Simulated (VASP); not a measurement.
# Rb3CrAs2 (P-6m2) in VASP: single point with PBE

Aim: the single point of Rb3CrAs2 with PBE.

All numbers are computed with VASP 6.6.1; they aren't measurements. Logs are shortened: lines on timing, memory, paths and dates and some standing lists are left out, and cuts for length are marked.

### Step 1. The cell of the first run

It takes space group P-6m2 (No. 187, hexagonal). The conventional cell has a = 4.238 Å, b = 4.238 Å, c = 16.223 Å, α = 90.00°, β = 90.00°, γ = 120.00°. Rb (site symmetry -6m2) has 8 Rb at 4.24 to 4.64 Å within 5.6 Å. Rb (site symmetry 3m) has 3 As at 3.34 Å and 6 Rb at 4.24 Å and 3 Cr at 4.25 Å within 4.4 Å. Within 3.6 Å of Cr (site symmetry -6m2) lie 6 As at 2.72 Å. As (site symmetry 3m) has 1 As at 2.39 Å and 3 Cr at 2.72 Å within 3.2 Å.

The cell was generated, and may not be a known phase.

### Step 2. Single point, PBE, collinear spin, ferromagnetic start

Contents of INCAR:

```
ALGO = Normal
EDIFF = 1E-7
ENCUT = 520
GGA = PE
ISIF = 2
ISMEAR = 0
ISPIN = 2
LASPH = T
LCHARG = F
LMAXMIX = 4
LORBIT = 11
LREAL = F
LWAVE = F
MAGMOM = 0 0 0 3.57 0 0
NBANDS = 38
NELM = 150
PREC = Accurate
SIGMA = 0.1
```

Contents of KPOINTS:

```
k-points
0
Gamma
  12 12 2
```

Contents of POSCAR:

```
Rb3CrAs2
1.0
    4.2382608404      0.0000000000      0.0000000000
   -2.1191304202      3.6704415557      0.0000000000
    0.0000000000      0.0000000000     16.2234875663
Rb Cr As
3 1 2
Direct
    0.6666666667      0.3333333333      0.0000000000
    0.6666666667      0.3333333333      0.7138216209
    0.6666666667      0.3333333333      0.2861783791
    0.0000000000      0.0000000000      0.5000000000
    0.3333333333      0.6666666667      0.4262968355
    0.3333333333      0.6666666667      0.5737031645
```

Potentials or basis: VASP PAW PBE potentials, release 64 (Rb_sv, Cr_pv, As).

Launch:

```sh
> cat potpaw_PBE.64/Rb_sv/POTCAR potpaw_PBE.64/Cr_pv/POTCAR potpaw_PBE.64/As/POTCAR > POTCAR
> mpirun -np 1 vasp_std > vasp.out
```

OUTCAR:

```text
EDIFF = 1E-7
   ENCUT = 520
   GGA = PE
   ISIF = 2
   ISMEAR = 0
   ISPIN = 2
   LASPH = T
   LORBIT = 11
   LREAL = F
   NELM = 150
   PREC = Accurate

 ion  position               nearest neighbor table
   1  0.667  0.333  0.000-   2 4.64   3 4.64
   2  0.667  0.333  0.714-   6 3.34   6 3.34   6 3.34   4 4.25   4 4.25   4 4.25   1 4.64
   3  0.667  0.333  0.286-   5 3.34   5 3.34   5 3.34   4 4.25   4 4.25   4 4.25   1 4.64
   4  0.000  0.000  0.500-   5 2.72   6 2.72   5 2.72   6 2.72   5 2.72   6 2.72   2 4.25   3 4.25
                             2 4.25   3 4.25   2 4.25   3 4.25
   5  0.333  0.667  0.426-   6 2.39   4 2.72   4 2.72   4 2.72   3 3.34   3 3.34   3 3.34
   6  0.333  0.667  0.574-   5 2.39   4 2.72   4 2.72   4 2.72   2 3.34   2 3.34   2 3.34

  LATTYP: Found a hexagonal cell.
 ALAT       =     4.2382608404
 C/A-ratio  =     3.8278643475

  Lattice vectors:

 A1 = (   4.2382608404,   0.0000000000,   0.0000000000)
 A2 = (  -2.1191304202,   3.6704415557,   0.0000000000)
 A3 = (   0.0000000000,   0.0000000000,  16.2234875663)

Analysis of symmetry for initial positions (statically):
=====================================================================
 Subroutine PRICEL returns:
 Original cell was already a primitive cell.

 Routine SETGRP: Setting up the symmetry group for a
 hexagonal supercell.

 Subroutine GETGRP returns: Found 12 space group operations
 (whereof 12 operations were pure point group operations)
 out of a pool of 24 trial point group operations.

The static configuration has the point symmetry D_3h.

Analysis of symmetry for dynamics (positions and initial velocities):
=====================================================================
 Subroutine PRICEL returns:
 Original cell was already a primitive cell.

 Routine SETGRP: Setting up the symmetry group for a
 hexagonal supercell.

 Subroutine GETGRP returns: Found 12 space group operations
 (whereof 12 operations were pure point group operations)
 out of a pool of 24 trial point group operations.

The dynamic configuration has the point symmetry D_3h.

Analysis of structural, dynamic, and magnetic symmetry:
=====================================================================
 Subroutine PRICEL returns:
 Original cell was already a primitive cell.

 Routine SETGRP: Setting up the symmetry group for a
 hexagonal supercell.

 Subroutine GETGRP returns: Found 12 space group operations
 (whereof 12 operations were pure point group operations)
 out of a pool of 24 trial point group operations.

The overall configuration has the point symmetry D_3h.

 Subroutine INISYM returns: Found 12 space group operations
 (whereof 12 operations are pure point group operations),
 and found     1 'primitive' translations

----------------------------------------------------------------------------------------

                                     Primitive cell

  volume of cell :     252.3773

  direct lattice vectors                    reciprocal lattice vectors
     4.238260840  0.000000000  0.000000000     0.235945837  0.136223392  0.000000000
    -2.119130420  3.670441556  0.000000000     0.000000000  0.272446785  0.000000000
     0.000000000  0.000000000 16.223487566     0.000000000  0.000000000  0.061639028

  length of vectors
     4.238260840  4.238260840 16.223487566     0.272446785  0.272446785  0.061639028

  position of ions in fractional coordinates (direct lattice)
     0.666666667  0.333333333  0.000000000
     0.666666667  0.333333333  0.713821621
     0.666666667  0.333333333  0.286178379
     0.000000000  0.000000000  0.500000000
     0.333333333  0.666666667  0.426296835
     0.333333333  0.666666667  0.573703165

  ion indices of the primitive-cell ions
   primitive index   ion index
                 1           1
                 2           2
                 3           3
                 4           4
                 5           5
                 6           6

----------------------------------------------------------------------------------------

 KPOINTS: k-points

Automatic generation of k-mesh.
 Grid dimensions read from file:
 generate k-points for:   12   12    2

 Generating k-lattice:

  Cartesian coordinates                     Fractional coordinates (reciprocal lattice)
     0.019662153  0.011351949  0.000000000     0.083333333  0.000000000  0.000000000
     0.000000000  0.022703899  0.000000000     0.000000000  0.083333333  0.000000000
     0.000000000  0.000000000  0.030819514     0.000000000  0.000000000  0.500000000

  Length of vectors
     0.022703899  0.022703899  0.030819514

  Shift w.r.t. Gamma in fractional coordinates (k-lattice)
     0.000000000  0.000000000  0.000000000

 Subroutine IBZKPT returns following result:
 ===========================================

 Found     38 irreducible k-points:

 Following reciprocal coordinates:
            Coordinates               Weight
  0.000000  0.000000  0.000000      1.000000
  0.083333  0.000000  0.000000      6.000000
  0.166667  0.000000  0.000000      6.000000
  0.250000 -0.000000  0.000000      6.000000
  0.333333 -0.000000  0.000000      6.000000
  0.416667 -0.000000  0.000000      6.000000
[... 16 lines left out ...]
  0.250000 -0.000000  0.500000      6.000000
  0.333333 -0.000000  0.500000      6.000000
 [... further k-points ...]
   k-points           NKPTS =     38   k-points in BZ     NKDIM =     38   number of bands    NBANDS=     38
   number of dos      NEDOS =    301   number of ions     NIONS =      6
   total plane-waves  NPLWV = 129024
   dimension x,y,z NGX =    32 NGY =   32 NGZ =  126
   dimension x,y,z NGXF=    64 NGYF=   64 NGZF=  252
   ions per type =               3   1   2
   NGX,Y,Z   is equivalent  to a cutoff of  12.55, 12.55, 12.91 a.u.
   NGXF,Y,Z  is equivalent  to a cutoff of  25.10, 25.10, 25.82 a.u.
 SYSTEM =  unknown system
   PREC   = accura    normal or accurate (medium, high low for compatibility)
   ISTART =      0    job   : 0-new  1-cont  2-samecut
   ICHARG =      2    charge: 1-file 2-atom 10-const
   ISPIN  =      2    spin polarized calculation?
   LNONCOLLINEAR =      F non collinear calculations
   LSORBIT =      F    spin-orbit coupling
   LASPH  =      T    aspherical Exc in radial PAW
   ENCUT  =  520.0 eV  38.22 Ry    6.18 a.u.   7.88  7.88 30.16*2*pi/ulx,y,z
   NELM   =    150;   NELMIN=  2; NELMDL= -5     # of ELM steps
   EDIFF  = 0.1E-06   stopping-criterion for ELM
   LREAL  =      F    real-space projection
   EDIFFG = 0.1E-05   stopping-criterion for IOM
   NSW    =      0    number of steps for IOM
   IBRION =     -1    ionic relax: 0-MD 1-quasi-New 2-CG
   NFREE  =      0    steps in history (QN), initial steepest desc. (CG)
   ISIF   =      2    stress and relaxation
   ISYM   =      2    0-nonsym 1-usesym 2-fastsym
   POTIM  = 0.5000    time-step for ionic-motion
   TEBEG  =    0.0;   TEEND  =   0.0 temperature during run
   PSTRESS=    0.0 pullay stress
   NELECT =      49.0000    total number of electrons
   NUPDOWN=      -1.0000    fix difference up-down
   EMIN   =  10.00;   EMAX   =-10.00  energy-range for DOS
   EFERMI =   0.00;   METHOD = LEGACY
   ISMEAR =     0;   SIGMA  =   0.10  broadening in eV -4-tet -1-fermi 0-gaus
   EFERMI_NEDOS =   21; number of points for ismear=-14 and -15
   IALGO  =     38    algorithm
   IMIX   =      4    mixing-type and parameters
     AMIX     =   0.40;   BMIX     =  1.00
     AMIX_MAG =   1.60;   BMIX_MAG =  1.00
  volume/ion in A,a.u.               =      42.06       283.85
  Fermi-wavevector in a.u.,A,eV,Ry     =   0.947960  1.791385 12.226584  0.898629
  Thomas-Fermi vector in A             =   2.076103
   LORBIT       =     11    0 simple, 1 ext, 2 COOP (PROOUT), +10 PAW based schemes
   GGA     = PE    functional components
   LHFCALC =     F    Hartree Fock is set to
   AEXX    =    0.0000 exact exchange contribution
   IVDW    =     0    specifies the selected vdW correction
   LEPSILON=     F    determine dielectric tensor
   LRPA    =     F    only Hartree local field effects (RPA)
 spin polarized calculation
 Gauss-broadening in eV      SIGMA  =   0.10
  energy-cutoff  :      520.00
  volume of cell :      252.38
 maximum number of plane-waves:      6828
 NGX is ok and might be reduce to    32

 number of electron      49.0000002 magnetization       3.2516089

 Free energy of the ion-electron system (eV)
  ---------------------------------------------------
  ext. energy  EPLUGINS =         0.00000000
  ---------------------------------------------------
  free energy    TOTEN  =       -21.93370115 eV

  energy without entropy =      -21.92000632  energy(sigma->0) =      -21.92685373

 E-fermi :   1.7699     XC(G=0):  -7.2488

 val. band max:        1.7684429265   @ k =   0.2500   0.0833   0.5000
 cond. band min:       1.7869633581   @ k =   0.1667   0.1667   0.0000
 fundamental gap:      0.0185204316
 Fermi energy:         1.7698517089

 spin component 1

 k-point     1 :       0.0000    0.0000    0.0000
  band No.  band energies     occupation
      1     -42.1357      1.00000
      2     -42.1357      1.00000
      3     -42.0222      1.00000
      4     -27.2474      1.00000
      5     -26.5074      1.00000
      6     -26.5074      1.00000
[... 28 lines left out ...]
     35       5.8842      0.00000
     36       5.8842      0.00000

 k-point     2 :       0.0833    0.0000    0.0000
  band No.  band energies     occupation
      1     -42.1359      1.00000
      2     -42.1358      1.00000
      3     -42.0222      1.00000
      4     -27.2456      1.00000
      5     -26.5055      1.00000
      6     -26.5054      1.00000
[... 28 lines left out ...]
     35       5.7388      0.00000
     36       5.9902      0.00000
[... 817 lines left out ...]
     35       5.2402      0.00000
     36       5.3658      0.00000

 k-point    24 :       0.3333   -0.0000    0.5000
  band No.  band energies     occupation
      1     -42.1376      1.00000
      2     -42.1362      1.00000
      3     -42.0220      1.00000
      4     -27.2271      1.00000
      5     -26.4858      1.00000
      6     -26.4857      1.00000
[... 28 lines left out ...]
     35       4.9719      0.00000
     36       5.1218      0.00000

 [... further k-points ...]

 spin component 2

 k-point     1 :       0.0000    0.0000    0.0000
  band No.  band energies     occupation
      1     -38.8004      1.00000
      2     -38.7776      1.00000
      3     -38.7776      1.00000
      4     -27.2493      1.00000
      5     -26.5059      1.00000
      6     -26.5059      1.00000
[... 28 lines left out ...]
     35       5.8824      0.00000
     36       5.8824      0.00000

 k-point     2 :       0.0833    0.0000    0.0000
  band No.  band energies     occupation
      1     -38.8004      1.00000
      2     -38.7778      1.00000
      3     -38.7777      1.00000
      4     -27.2475      1.00000
      5     -26.5040      1.00000
      6     -26.5039      1.00000
[... 28 lines left out ...]
     35       5.8660      0.00000
     36       5.9879      0.00000
[... 817 lines left out ...]
     35       5.4488      0.00000
     36       5.6520      0.00000

 k-point    24 :       0.3333   -0.0000    0.5000
  band No.  band energies     occupation
      1     -38.8001      1.00000
      2     -38.7802      1.00000
      3     -38.7782      1.00000
      4     -27.2291      1.00000
      5     -26.4844      1.00000
      6     -26.4844      1.00000
[... 28 lines left out ...]
     35       5.1684      0.00000
     36       5.3658      0.00000

 [... further k-points ...]

 [bands above 36 left out]

------------------------ aborting loop because EDIFF is reached ----------------------------------------

  FORCE on cell =-STRESS in cart. coord.  units (eV):
  Direction    XX          YY          ZZ          XY          YZ          ZX
  --------------------------------------------------------------------------------------
  -------------------------------------------------------------------------------------
  Total        0.0601003      0.0601003      0.2012900      0.0000000      0.0000000      0.0000000
  in kB        0.3815375      0.3815375      1.2778579      0.0000000      0.0000000      0.0000000
  external PRESSURE =       0.6803110 kB  Pullay stress =       0.0000000 kB

 VOLUME and BASIS-vectors are now :
 -----------------------------------------------------------------------------
  energy-cutoff  :      520.00
  volume of cell :      252.38
      direct lattice vectors                 reciprocal lattice vectors
     4.238260840  0.000000000  0.000000000     0.235945837  0.136223392  0.000000000
    -2.119130420  3.670441556  0.000000000     0.000000000  0.272446785  0.000000000
     0.000000000  0.000000000 16.223487566     0.000000000  0.000000000  0.061639028

 POSITION                                       TOTAL-FORCE (eV/Angst)
 -----------------------------------------------------------------------------------
      2.11913      1.22348      0.00000         0.000000      0.000000      0.000000
      2.11913      1.22348     11.58068         0.000000      0.000000      0.004472
      2.11913      1.22348      4.64281         0.000000      0.000000     -0.004472
      0.00000      0.00000      8.11174        -0.000000      0.000000      0.000000
     -0.00000      2.44696      6.91602         0.000000     -0.000000     -0.052671
     -0.00000      2.44696      9.30747         0.000000     -0.000000      0.052671
 -----------------------------------------------------------------------------------
    total drift:                               -0.000001      0.000000      0.000000

  FREE ENERGIE OF THE ION-ELECTRON SYSTEM (eV)
  ---------------------------------------------------
  free  energy   TOTEN  =       -21.9337011460 eV

  energy  without entropy=      -21.9200063227  energy(sigma->0) =      -21.92685373

 total charge

# of ion       s       p       d       tot
------------------------------------------
    1        1.974   5.314   0.008   7.296
    2        1.956   5.325   0.036   7.317
    3        1.956   5.325   0.036   7.317
    4        0.227   6.161   4.099  10.488
    5        1.233   1.508   0.033   2.773
    6        1.233   1.508   0.033   2.773
--------------------------------------------------
tot          8.581  25.141   4.243  37.965

 magnetization (x)

# of ion       s       p       d       tot
------------------------------------------
    1       -0.001  -0.001  -0.000  -0.002
    2        0.001  -0.002   0.001   0.001
    3        0.001  -0.002   0.001   0.001
    4        0.050   0.032   3.226   3.308
    5       -0.005  -0.137   0.008  -0.135
    6       -0.005  -0.137   0.008  -0.135
--------------------------------------------------
tot          0.042  -0.247   3.244   3.039
```

It took 29 min on 1 thread of AMD EPYC (Zen 3), shared host; peak memory 0.78 GiB.

Results:

```
Free energy                                           : -21.9337 eV
Pressure                                              : 0.1 GPa
Largest force                                         : 0.053 eV/Å
Net moment                                            : 3.25 μB per cell
Site moments                                          : Rb -0.00, +0.00 (each value once); Cr +3.31; As -0.14 μB
Valence electrons inside the program's atomic spheres : Rb 7.30, 7.32 (each value once); Cr 10.49; As 2.77
```

Forces on the atoms (eV/Å):
```
Rb   0.000  0.000  0.000
Rb   0.000  0.000  0.004
Rb   0.000  0.000 -0.004
Cr   0.000  0.000  0.000
As   0.000  0.000 -0.053
As   0.000  0.000  0.053
```

Levels at points of the mesh, in eV from the Fermi level:
Spin up:
```csv
k point,band 24,band 25,band 26,band 27,band 28,band 29
"(0.00, 0.00, 0.00)",-0.99,-0.64,0.53,0.88,0.98,0.98
"(0.50, 0.00, 0.00)",-0.94,-0.55,-0.37,0.59,0.92,1.10
"(0.00, 0.00, 0.50)",-0.82,-0.33,-0.30,0.98,0.98,1.64
"(0.50, 0.00, 0.50)",-0.94,-0.55,-0.38,0.63,0.92,1.11
```
Spin down:
```tsv
k point	band 19	band 20	band 21	band 22	band 23	band 24	band 25	band 26	band 27	band 28
(0.00, 0.00, 0.00)	-2.18	-2.18	-1.86	-0.96	-0.06	-0.06	0.49	0.91	2.00	2.51
(0.50, 0.00, 0.00)	-3.13	-2.20	-1.94	-0.82	0.55	0.90	0.93	1.04	1.14	1.91
(0.00, 0.00, 0.50)	-2.18	-2.18	-1.95	-0.51	-0.27	-0.06	-0.06	1.66	1.84	2.26
(0.50, 0.00, 0.50)	-3.13	-2.20	-1.94	-0.82	0.53	0.89	1.03	1.07	1.11	1.78
```

Caveat: a cell with one magnetic atom can't hold antiferromagnetic order, which such compounds often take.
